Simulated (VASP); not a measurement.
## WS2: single point with PBE

Crystal: WS2.

```
CELL_PARAMETERS angstrom
1.62637 0.93899 6.16333
-1.62637 0.93899 6.16333
0.00000 -1.87797 6.16333
ATOMIC_POSITIONS crystal
W 0.00000 0.00000 0.00000
S 0.75030 0.75030 0.75030
S 0.58100 0.58100 0.58100
```

This cell differs from its parent crystal: equal xx and yy strain of +3 %.

```json
{"Program": "VASP 6.6.1", "Task": "single point", "Functional": "PBE", "Potentials or basis": "VASP PAW PBE potentials, release 64 (W_sv, S)", "Cutoff": "520 eV", "k mesh": "13 × 13 × 13", "Occupations": "fermi-dirac, width 0.08 eV", "Spin": "no spin polarisation", "Dipole correction": "no", "Further INCAR settings": "ALGO = Normal; EDIFF = 1e-07; NBANDS = 20"}
```

The pressure is -4.4 GPa and the largest force is 0.681 eV/Å. The band gap on the k mesh is 0.96 eV (least direct gap 1.79 eV).

Forces on the atoms (eV/Å):
```
W    0.000  0.000 -0.530
S    0.000  0.000 -0.150
S    0.000  0.000  0.681
```

Stress tensor (GPa, compression positive):
```
-5.90  0.00  0.00
 0.00 -5.90  0.00
 0.00  0.00 -1.25
```

Levels at points of the mesh, in eV from the valence-band top:
| k point | band 9 | band 10 | band 11 | band 12 | band 13 | band 14 | band 15 | band 16 | band 17 | band 18 |
| --- | --- | --- | --- | --- | --- | --- | --- | --- | --- | --- |
| (0.00, 0.00, 0.00) | -3.61 | -2.46 | -2.46 | -1.44 | -0.98 | 1.88 | 1.88 | 2.24 | 2.24 | 4.12 |

It took 4.3 min on 1 thread of Intel(R) Xeon(R) 6975P-C (Granite Rapids) (shared host), peak memory 0.48 GiB.

Caveat: the cell differs from its parent crystal (equal xx and yy strain of +3 %); the cell stands under tension; spin-orbit coupling is left out, which moves the levels of the heavy elements. A k mesh can miss the band edges.
